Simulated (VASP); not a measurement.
# Si8O in VASP: a series of runs, part 2 of 2

VASP 6.6.1. The steps go on from the part before.

### 5 Summary

| cell | gap on the mesh (eV) | moment (μB) | largest force (eV/Å) |
| --- | --- | --- | --- |
| as given, atomic positions A | none | 1.51 | 1.04 |
| as given, atomic positions B | none | 1.49 | 1.06 |
| as given, atomic positions C | none | 1.68 | 1.01 |

Alike in all rows: task single point; level PBE+D3(BJ); potentials or basis VASP PAW PBE potentials, release 64 (Si, O); spin collinear, ferromagnetic start; k mesh 7 × 4 × 1; cutoff (eV) 520; smearing gaussian 0.05 eV.

Absolute energies hang on the potentials; compare differences alone.

Cost: 3 timed runs behind this (PBE+D3(BJ) single point; inputs of 9 atoms) needed 11 to 13 min of wall time each, on one MPI rank of Intel Xeon 6975P-C (Granite Rapids). The hosts were shared, so the times are rough.
